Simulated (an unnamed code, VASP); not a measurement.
# One calculation of HfSnO4, two programs

```
Hf Sn O
1.0
    -0.00002    0.00011    3.22942
     3.42647   -3.45266   -0.00017
     6.85912    6.91147    0.00020
Hf Sn O
2 2 8
Direct
  0.00001 0.00000 0.00000
  0.99997 0.00000 0.50000
  0.50000 0.50001 0.25000
  0.50001 0.50000 0.75000
  0.50001 0.19455 0.09710
  0.50001 0.19452 0.59711
  0.00001 0.69454 0.15291
  0.00002 0.69451 0.65290
  0.99999 0.30546 0.34709
  0.00000 0.30547 0.84710
  0.49999 0.80546 0.40290
  0.49999 0.80548 0.90289
```

Change from the starting cell: cell x2, atoms moved at random (sigma 0.05 Å) and cell strained at random (1.5 %), then relaxed without symmetry.

Alike in both runs: functional PBE; k mesh 4 × 4 × 2; occupations gaussian, width 0.1 eV; no spin polarisation.

The unnamed code relaxed the structure, and its values are those at the end. VASP's run is a single point on that final structure, the one shown.

|  | VASP | unnamed code |
| --- | --- | --- |
| version | VASP 6.6.1 | unnamed code |
| potentials or method | VASP PAW PBE potentials, release 64 (Hf_pv, Sn_d, O), cutoff 520 eV | scalar-relativistic, plane waves, PAW |
| valence electrons in the cell | 96 | 128 |

```tsv
	VASP	unnamed code	unnamed code less VASP
gap on the k mesh at the Fermi level (eV)	2.13	2.16	+0.028
least direct gap on the mesh (eV)	2.13	2.16	+0.028
pressure (GPa)	-1.1	0.0	+1.12
rms of the force components (eV/Å)	0.098	0.002	-0.0967
```

VASP's potentials hold 96 valence electrons a cell and the unnamed code's 128, so a difference there can come from the potentials and not from the codes.

The k mesh is coarse, so the values compare programs but aren't converged. Spin-orbit coupling is off throughout.

Time and hardware:

- unnamed code: 75 s of wall time on 1 thread of an AMD EPYC 9R45 (Zen 5), started by `dft run input.yaml --threads 1 --pin off --max-ram 2560MiB --backend cpu --events-out ev --progress --plain --runs-dir out`.

Each time is that of a single run on a shared host, so it is rough. The unnamed code's time covers its whole relaxation, of 8 steps. The unnamed code was a development build.
